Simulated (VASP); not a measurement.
Write the native input for VASP 6.6.1 that does the following.

```
Task                   : single point
Functional             : PBE
Potentials or basis    : VASP PAW PBE potentials, release 64 (Ga_d, As)
Cutoff                 : 400 eV
k mesh                 : 9 × 9 × 1
Occupations            : gaussian, width 0.02 eV
Spin                   : no spin polarisation
Dipole correction      : yes
Further INCAR settings : ALGO = Normal; EDIFF = 1e-06; NBANDS = 16; NELMDL = -8
```

The structure of GaAs lies in POSCAR:

```
GaAs
1.0
    4.1180000000      0.0000000000      0.0000000000
   -2.0590000000      3.5662926128      0.0000000000
    0.0000000000      0.0000000000     28.0000000000
Ga As
1 1
Direct
    0.3333333333      0.6666666667      0.5000000000
    0.6666666667      0.3333333333      0.5000000000
```

One way to write it, as run:

INCAR

```
PREC = Accurate
ENCUT = 400
EDIFF = 1E-6
ISMEAR = 0
SIGMA = 0.02
LREAL = F
LASPH = T
NELM = 120
ALGO = Normal
ISIF = 2
LWAVE = F
LCHARG = F
LDIPOL = T
IDIPOL = 3
DIPOL = 0.5 0.5 0.500
GGA = PE
NBANDS = 16
GGA_COMPAT = F
NELMDL = -8
```

KPOINTS

```
Automatic mesh
0
Gamma
  9 9 1
```

Potentials or basis: VASP PAW PBE potentials, release 64 (Ga_d, As).

The run is started by

```console
$ cat potpaw_PBE.64/Ga_d/POTCAR potpaw_PBE.64/As/POTCAR > POTCAR
$ mpirun -np 1 vasp_std > vasp.out
```

It gave:

```
Band gap on the k mesh : zero (bands 9 and 10 overlap by 0.25 eV)
```

Wall time 91 s on 1 thread of Intel Xeon 8481C, with other jobs on the host, peak memory 0.4 GiB.
